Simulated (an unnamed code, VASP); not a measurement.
**One calculation of CaSe, two programs**

```
Ca Se
1.0
     5.00560    0.00000    0.00000
    -2.50280    4.33497    0.00000
     0.00000    0.00000    5.87573
Ca Se
2 2
Direct
  0.33333 0.66667 0.93750
  0.66667 0.33333 0.43750
  0.33333 0.66667 0.43750
  0.66667 0.33333 0.93750
```

Alike in both runs: task single point; functional r2SCAN; k mesh 6 × 6 × 4; no spin polarisation.

```csv
,VASP,unnamed code
version,VASP 6.6.1,unnamed code
potentials or method,"VASP PAW PBE potentials, release 64 (Ca_sv, Se)","plane waves, PAW"
plane-wave cutoff (eV),520,500
occupations,"gaussian, width 0.01 eV",fixed
valence electrons in the cell,32,52
```

The unnamed code gave:

- gap on the k mesh at the Fermi level (eV): 2.89
- pressure (GPa): 0.0

Task: What did VASP give for the same quantities?

Result: gap on the k mesh at the Fermi level (eV): 2.89; pressure (GPa): 0.2.

VASP's potentials were made for PBE, not for r2SCAN. VASP's potentials hold 32 valence electrons a cell and the unnamed code's 52, so a difference there can come from the potentials and not from the codes. The unnamed code's warnings: structure snapped to symmetry.

Time and hardware:

- unnamed code: 26 s of wall time on 2 threads (processor not recorded), started by `dft run input.yaml --threads 2 --pin off --max-ram 2211MiB --backend cpu --events-out ev --progress --plain --runs-dir out`.

Each time is that of a single run on a host shared with other jobs, which can slow it. A run may also have computed things that aren't shown. The unnamed code was a development build. These times show the scale of the cost.
